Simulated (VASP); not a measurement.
# W (Im-3m) in VASP: notebook

The runs below take W through single point, with PBE+D3(BJ).

All numbers are computed with VASP 6.6.1; they aren't measurements. Logs are shortened: lines on timing, memory, paths and dates and some standing lists are left out, and cuts for length are marked.

**1. The cell of the first run**

Symmetry: Im-3m, No. 229, cubic system. Conventional cell: a = 3.160 Å, b = 3.160 Å, c = 3.160 Å, α = 90.00°, β = 90.00°, γ = 90.00°. Within 3.6 Å of W (site symmetry m-3m) lie 14 W at 2.74 to 3.16 Å.

**2. Single point, PBE+D3(BJ)**

Contents of INCAR:

```
PREC     = Accurate       # precision mode
ENCUT    = 500            # plane-wave cutoff, eV
EDIFF    = 1E-6           # SCF threshold, eV
ISMEAR   = -1             # smearing method
SIGMA    = 0.15           # smearing width, eV
LREAL    = F              # projectors in reciprocal space
LASPH    = T              # aspherical terms in the spheres
NELM     = 120            # most SCF steps
ALGO     = Normal         # electronic algorithm
ISIF     = 2              # what is computed and relaxed
LWAVE    = F              # write WAVECAR
LCHARG   = F              # write CHGCAR
GGA      = PE             # functional
IVDW     = 12             # dispersion correction
NBANDS   = 13             # bands
GGA_COMPAT= F
```

Contents of KPOINTS:

```
regular mesh
0
Gamma
  18 18 18
```

Contents of POSCAR:

```
W
1.0
   -1.5798319006      1.5798319006      1.5798319006
    1.5798319006     -1.5798319006      1.5798319006
    1.5798319006      1.5798319006     -1.5798319006
W
1
Direct
    0.0000000000      0.0000000000      0.0000000000
```

Potentials or basis: VASP PAW PBE potentials, release 64 (W_sv).

Command:

```bash
$ cat potpaw_PBE.64/W_sv/POTCAR > POTCAR
$ mpirun -np 1 vasp_std > vasp.out
```

OUTCAR:

```text
PREC = Accurate
   ENCUT = 500
   EDIFF = 1E-6
   ISMEAR = -1
   LREAL = F
   LASPH = T
   NELM = 120
   ISIF = 2
   GGA = PE
   IVDW = 12
 IVDW          = 12

 ion  position               nearest neighbor table
   1  0.000  0.000  0.000-

  LATTYP: Found a body centered cubic cell.
 ALAT       =     3.1596638012

  Lattice vectors:

 A1 = (  -1.5798319006,   1.5798319006,   1.5798319006)
 A2 = (   1.5798319006,  -1.5798319006,   1.5798319006)
 A3 = (   1.5798319006,   1.5798319006,  -1.5798319006)

Analysis of symmetry for initial positions (statically):
=====================================================================
 Subroutine PRICEL returns:
 Original cell was already a primitive cell.

 Routine SETGRP: Setting up the symmetry group for a
 body centered cubic supercell.

 Subroutine GETGRP returns: Found 48 space group operations
 (whereof 48 operations were pure point group operations)
 out of a pool of 48 trial point group operations.

The static configuration has the point symmetry O_h .

Analysis of symmetry for dynamics (positions and initial velocities):
=====================================================================
 Subroutine PRICEL returns:
 Original cell was already a primitive cell.

 Routine SETGRP: Setting up the symmetry group for a
 body centered cubic supercell.

 Subroutine GETGRP returns: Found 48 space group operations
 (whereof 48 operations were pure point group operations)
 out of a pool of 48 trial point group operations.

The dynamic configuration has the point symmetry O_h .

 Subroutine INISYM returns: Found 48 space group operations
 (whereof 48 operations are pure point group operations),
 and found     1 'primitive' translations

----------------------------------------------------------------------------------------

                                     Primitive cell

  volume of cell :      15.7722

  direct lattice vectors                    reciprocal lattice vectors
    -1.579831901  1.579831901  1.579831901     0.000000000  0.316489368  0.316489368
     1.579831901 -1.579831901  1.579831901     0.316489368  0.000000000  0.316489368
     1.579831901  1.579831901 -1.579831901     0.316489368  0.316489368  0.000000000

  length of vectors
     2.736349119  2.736349119  2.736349119     0.447583557  0.447583557  0.447583557

  position of ions in fractional coordinates (direct lattice)
     0.000000000  0.000000000  0.000000000

  ion indices of the primitive-cell ions
   primitive index   ion index
                 1           1

----------------------------------------------------------------------------------------

 KPOINTS: regular mesh

Automatic generation of k-mesh.
 Grid dimensions read from file:
 generate k-points for:   18   18   18

 Generating k-lattice:

  Cartesian coordinates                     Fractional coordinates (reciprocal lattice)
     0.000000000  0.017582743  0.017582743     0.055555556  0.000000000  0.000000000
     0.017582743  0.000000000  0.017582743     0.000000000  0.055555556  0.000000000
     0.017582743  0.017582743  0.000000000     0.000000000  0.000000000  0.055555556

  Length of vectors
     0.024865753  0.024865753  0.024865753

  Shift w.r.t. Gamma in fractional coordinates (k-lattice)
     0.000000000  0.000000000  0.000000000

 Subroutine IBZKPT returns following result:
 ===========================================

 Found    195 irreducible k-points:

 Following reciprocal coordinates:
            Coordinates               Weight
  0.000000  0.000000  0.000000      1.000000
  0.055556  0.000000  0.000000     12.000000
  0.111111  0.000000  0.000000     12.000000
  0.166667  0.000000  0.000000     12.000000
  0.222222  0.000000  0.000000     12.000000
  0.277778  0.000000  0.000000     12.000000
[... 16 lines left out ...]
  0.333333  0.111111  0.000000     48.000000
  0.388889  0.111111  0.000000     48.000000
 [... further k-points ...]
   k-points           NKPTS =    195   k-points in BZ     NKDIM =    195   number of bands    NBANDS=     13
   number of dos      NEDOS =    301   number of ions     NIONS =      1
   total plane-waves  NPLWV =   8000
   dimension x,y,z NGX =    20 NGY =   20 NGZ =   20
   dimension x,y,z NGXF=    40 NGYF=   40 NGZF=   40
   ions per type =               1
   NGX,Y,Z   is equivalent  to a cutoff of  12.15, 12.15, 12.15 a.u.
   NGXF,Y,Z  is equivalent  to a cutoff of  24.30, 24.30, 24.30 a.u.
 SYSTEM =  unknown system
   PREC   = accura    normal or accurate (medium, high low for compatibility)
   ISTART =      0    job   : 0-new  1-cont  2-samecut
   ICHARG =      2    charge: 1-file 2-atom 10-const
   ISPIN  =      1    spin polarized calculation?
   LNONCOLLINEAR =      F non collinear calculations
   LSORBIT =      F    spin-orbit coupling
   LASPH  =      T    aspherical Exc in radial PAW
   ENCUT  =  500.0 eV  36.75 Ry    6.06 a.u.   4.99  4.99  4.99*2*pi/ulx,y,z
   NELM   =    120;   NELMIN=  2; NELMDL= -5     # of ELM steps
   EDIFF  = 0.1E-05   stopping-criterion for ELM
   LREAL  =      F    real-space projection
   EDIFFG = 0.1E-04   stopping-criterion for IOM
   NSW    =      0    number of steps for IOM
   IBRION =     -1    ionic relax: 0-MD 1-quasi-New 2-CG
   NFREE  =      0    steps in history (QN), initial steepest desc. (CG)
   ISIF   =      2    stress and relaxation
   ISYM   =      2    0-nonsym 1-usesym 2-fastsym
   POTIM  = 0.5000    time-step for ionic-motion
   TEBEG  =    0.0;   TEEND  =   0.0 temperature during run
   PSTRESS=    0.0 pullay stress
   NELECT =      14.0000    total number of electrons
   NUPDOWN=      -1.0000    fix difference up-down
   EMIN   =  10.00;   EMAX   =-10.00  energy-range for DOS
   EFERMI =   0.00;   METHOD = LEGACY
   ISMEAR =    -1;   SIGMA  =   0.15  broadening in eV -4-tet -1-fermi 0-gaus
   EFERMI_NEDOS =   21; number of points for ismear=-14 and -15
   IALGO  =     38    algorithm
   IMIX   =      4    mixing-type and parameters
     AMIX     =   0.40;   BMIX     =  1.00
     AMIX_MAG =   1.60;   BMIX_MAG =  1.00
  volume/ion in A,a.u.               =      15.77       106.44
  Fermi-wavevector in a.u.,A,eV,Ry     =   1.573331  2.973164 33.679439  2.475369
  Thomas-Fermi vector in A             =   2.674631
   LORBIT       =      0    0 simple, 1 ext, 2 COOP (PROOUT), +10 PAW based schemes
   GGA     = PE    functional components
   LHFCALC =     F    Hartree Fock is set to
   AEXX    =    0.0000 exact exchange contribution
   IVDW    =    12    specifies the selected vdW correction
   LEPSILON=     F    determine dielectric tensor
   LRPA    =     F    only Hartree local field effects (RPA)
 non-spin polarized calculation
  energy-cutoff  :      500.00
  volume of cell :       15.77
 maximum number of plane-waves:       418
   NGX =  9   NGY =  9   NGZ =  9

 number of electron      14.0000004 magnetization

 Free energy of the ion-electron system (eV)
  ---------------------------------------------------
  ext. energy  EPLUGINS =         0.00000000
  ---------------------------------------------------
  free energy    TOTEN  =       -12.96033808 eV

  energy without entropy =      -12.92265172  energy(sigma->0) =      -12.94149490

 E-fermi :  11.5066     XC(G=0): -13.6689

 val. band max:       11.5042266470   @ k =  -0.1667   0.1667   0.0556
 cond. band min:      11.5101512502   @ k =  -0.2778   0.3333   0.2222
 fundamental gap:      0.0059246031
 Fermi energy:        11.5065869712

 k-point     1 :       0.0000    0.0000    0.0000
  band No.  band energies     occupation
      1     -62.6562      2.00000
      2     -26.2110      2.00000
      3     -26.2110      2.00000
      4     -26.2110      2.00000
      5       1.8513      2.00000
      6      10.2809      1.99943
      7      10.2809      1.99943
      8      10.2809      1.99943
      9      13.7921      0.00000
     10      13.7921      0.00000
     11      26.0447      0.00000
     12      26.0447      0.00000
     13      26.0447      0.00000

 k-point     2 :       0.0556    0.0000    0.0000
  band No.  band energies     occupation
      1     -62.6521      2.00000
      2     -26.2538      2.00000
      3     -26.2243      2.00000
      4     -26.2112      2.00000
      5       2.0022      2.00000
      6      10.1883      1.99970
      7      10.2603      1.99951
      8      10.4263      1.99851
      9      13.6419      0.00000
     10      13.7926      0.00000
     11      26.1752      0.00000
     12      26.3012      0.00000
     13      26.4200      0.00000

 k-point     3 :       0.1111    0.0000    0.0000
  band No.  band energies     occupation
      1     -62.6403      2.00000
      2     -26.3758      2.00000
      3     -26.2625      2.00000
      4     -26.2118      2.00000
      5       2.4379      2.00000
      6       9.9329      1.99994
      7      10.1710      1.99973
      8      10.8577      1.97390
      9      13.3209      0.00001
     10      13.8018      0.00000
     11      26.5035      0.00000
     12      27.0470      0.00000
     13      27.3792      0.00000
[... 305 lines left out ...]
 k-point    23 :       0.3333    0.1111    0.0000
  band No.  band energies     occupation
      1     -62.5301      2.00000
      2     -27.3500      2.00000
      3     -26.6277      2.00000
      4     -26.2749      2.00000
      5       5.6585      2.00000
      6       8.2222      2.00000
      7      10.1981      1.99967
      8      13.4770      0.00000
      9      14.6732      0.00000
     10      16.9395      0.00000
     11      23.6018      0.00000
     12      24.9213      0.00000
     13      29.4368      0.00000

 k-point    24 :       0.3889    0.1111    0.0000
  band No.  band energies     occupation
      1     -62.5189      2.00000
      2     -27.4397      2.00000
      3     -26.6720      2.00000
      4     -26.2765      2.00000
      5       5.6509      2.00000
      6       8.0796      2.00000
      7      10.9341      1.95694
      8      13.5632      0.00000
      9      14.9053      0.00000
     10      17.9929      0.00000
     11      22.5153      0.00000
     12      24.1124      0.00000
     13      28.4153      0.00000

 [... further k-points ...]

------------------------ aborting loop because EDIFF is reached ----------------------------------------

 Edisp (eV)   -0.69891

 E8    (eV) :    -0.3584

  FORCE on cell =-STRESS in cart. coord.  units (eV):
  Direction    XX          YY          ZZ          XY          YZ          ZX
  --------------------------------------------------------------------------------------
  -------------------------------------------------------------------------------------
  Total       0.05758     0.05758     0.05758     0.00000     0.00000    -0.00000
  in kB       5.84896     5.84896     5.84896     0.00000     0.00000    -0.00000
  external pressure =        5.85 kB  Pullay stress =        0.00 kB

 VOLUME and BASIS-vectors are now :
 -----------------------------------------------------------------------------
  energy-cutoff  :      500.00
  volume of cell :       15.77
      direct lattice vectors                 reciprocal lattice vectors
    -1.579831901  1.579831901  1.579831901     0.000000000  0.316489368  0.316489368
     1.579831901 -1.579831901  1.579831901     0.316489368  0.000000000  0.316489368
     1.579831901  1.579831901 -1.579831901     0.316489368  0.316489368  0.000000000

 POSITION                                       TOTAL-FORCE (eV/Angst)
 -----------------------------------------------------------------------------------
      0.00000      0.00000      0.00000        -0.000000      0.000000      0.000000
 -----------------------------------------------------------------------------------
    total drift:                                0.000000      0.000000      0.000000

  FREE ENERGIE OF THE ION-ELECTRON SYSTEM (eV)
  ---------------------------------------------------
  free  energy   TOTEN  =       -13.6592514639 eV

  energy  without entropy=      -13.6215650999  energy(sigma->0) =      -13.64040828
```

Run time: 40 s. Hardware: 1 thread of Intel Xeon 8481C, shared host; peak memory 0.16 GiB.

What came out:

```yaml
Free_energy: -13.6593 eV
Pressure: 0.6 GPa
Band_gap_on_the_k_mesh: zero (bands 7 and 8 overlap by 6.44 eV)
Dispersion_energy_per_atom: -0.699 eV
```

Caveat: spin-orbit coupling is left out, which moves the levels of the heavy elements.

**3. Single point, PBE+D3(BJ) (14.82 Å³/atom)**

This run uses another cell than the first one, of 14.82 Å³/atom.

Contents of INCAR:

```
SYSTEM = W
  ALGO = Normal
  EDIFF = 1E-6
  ENCUT = 500
  GGA = PE
  GGA_COMPAT = .False.
  ISIF = 2
  ISMEAR = 0
  IVDW = 12
  LASPH = .True.
  LCHARG = .False.
  LREAL = .False.
  LWAVE = .False.
  NBANDS = 13
  NELM = 120
  PREC = Accurate
  SIGMA = 0.1
```

Contents of KPOINTS:

```
k-points
0
Gamma
  18 18 18
  0 0 0
```

Contents of POSCAR:

```
W
1.0
   -1.5474373621      1.5474373621      1.5474373621
    1.5474373621     -1.5474373621      1.5474373621
    1.5474373621      1.5474373621     -1.5474373621
W
1
Direct
    0.0000000000      0.0000000000      0.0000000000
```

Potentials or basis: VASP PAW PBE potentials, release 64 (W_sv).

Command:

```bash
$ cat potpaw_PBE.64/W_sv/POTCAR > POTCAR
$ mpirun -np 1 vasp_std > vasp.out
```

Wall time 33 s (1 thread of Intel Xeon 8481C, shared host); peak memory 0.16 GiB.

Results (log left out):

```
Free energy                : -13.5721 eV
Pressure                   : 23.6 GPa
Band gap on the k mesh     : zero (bands 7 and 8 overlap by 7.02 eV)
Dispersion energy per atom : -0.745 eV
```

Levels at points of the mesh, in eV from the Fermi level:
```tsv
k point	band 3	band 4	band 5	band 6	band 7	band 8	band 9	band 10	band 11	band 12
(0.00, 0.00, 0.00)	-37.54	-37.54	-9.99	-1.34	-1.34	-1.34	2.43	2.43	14.67	14.67
(0.50, 0.00, 0.00)	-38.06	-37.56	-6.72	-3.90	0.95	2.37	3.44	6.79	11.67	12.24
(0.50, 0.50, 0.50)	-38.65	-38.65	-6.39	-6.39	5.68	5.68	5.68	8.83	8.83	8.83
```

Caveat: the cell stands under pressure; spin-orbit coupling is left out, which moves the levels of the heavy elements.
